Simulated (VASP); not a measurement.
Input of a VASP 6.6.1 run:

INCAR

```
  PREC = Accurate
  ENCUT = 520
  EDIFF = 1E-6
  ISMEAR = -1
  SIGMA = 0.05
  LREAL = F
  LASPH = T
  NELM = 100
  ALGO = Normal
  ISIF = 2
  LWAVE = F
  LCHARG = F
  GGA = RE
  NBANDS = 22
```

KPOINTS

```
Automatic mesh
0
Gamma
  7 7 3
```

File POSCAR:

```
I
1.0
    3.6350350000     -2.3950200000      0.0000000000
    3.6350350000      2.3950200000      0.0000000000
    0.0000000000      0.0000000000      9.7934400000
I
4
Direct
    0.6493000000      0.3507000000      0.3844000000
    0.1493000000      0.8507000000      0.1156000000
    0.3507000000      0.6493000000      0.6156000000
    0.8507000000      0.1493000000      0.8844000000
```

Potentials or basis: VASP PAW PBE potentials, release 64 (I).

Command:

```console
$ cat potpaw_PBE.64/I/POTCAR > POTCAR
$ mpirun -np 1 vasp_std > vasp.out
```

Question: Predict the largest force.

Answer: 0.826 eV/Å.

Question: Estimate the pressure.

Answer: 2.8 GPa.

Question: Estimate the band gap on the k mesh.

Answer: 1.37 eV (least direct gap 1.45 eV).

Stress tensor (GPa, compression positive):
```
2.24 0.00 0.00
0.00 2.36 0.00
0.00 0.00 3.70
```

Caveat: this functional lacks dispersion, which holds the molecules together, so the pressure and a relaxed volume are unreliable; the PAW data sets were made with another functional, which shifts forces and pressure a little; spin-orbit coupling is left out, which moves the levels of the heavy elements. As with any semilocal functional, this revPBE gap is likely too small.

The revPBE single point behind this (4 atoms in its input) took 37 s (wall time) on one MPI rank of Intel Xeon 6975P-C (Granite Rapids). The host was shared, so the time is rough.
